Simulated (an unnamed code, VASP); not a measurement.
N in VASP and in the unnamed code

```
CELL_PARAMETERS angstrom
5.89327 0.00000 0.00000
0.00000 5.89327 0.00000
0.00000 0.00000 5.89327
ATOMIC_POSITIONS crystal
N 0.00001 0.00001 0.00001
N 0.49999 0.99999 0.50001
N 0.50001 0.49999 0.99999
N 0.99999 0.50001 0.49999
```

Alike in both runs: task single point; functional HSE06; k mesh 4 × 4 × 4; occupations gaussian, width 0.02 eV; collinear spin.

```csv
,VASP,unnamed code
version,VASP 6.6.1,unnamed code
potentials or method,"VASP PAW PBE potentials, release 64 (N)","scalar-relativistic, plane waves, PAW"
plane-wave cutoff (eV),520,420
valence electrons in the cell,20,20
```

|  | VASP | unnamed code | unnamed code less VASP |
| --- | --- | --- | --- |
| gap on the k mesh at the Fermi level (eV) | 5.96 | 5.96 | -0.004 |
| least direct gap on the mesh (eV) | 6.02 | 6.02 | -0.004 |
| pressure (GPa) | 0.0 | 0.0 | +0.06 |
| net moment per atom (μB) | 3.00 | 3.00 | 0.000 |
| size of the moment on the site where the two differ most (μB) | 1.96 | 2.95 | +0.992 |

Site moments also hang on the region over which each program counts them. The unnamed code's warnings: near symmetry operation missed by atoms, stability check not made, stress exchange threshold loose, stress scf threshold loose.

Run times:

- unnamed code: 8.7 min of wall time on 2 threads of an Arm Neoverse V2, started by `dft run input.yaml --threads 2 --pin off --max-ram 5120MiB --backend cpu --events-out ev --progress --plain --runs-dir out`.

Each run was timed once on a shared host, so it is rough. A time includes anything else that the run computed. The unnamed code was a development build. These times show the scale of the cost.
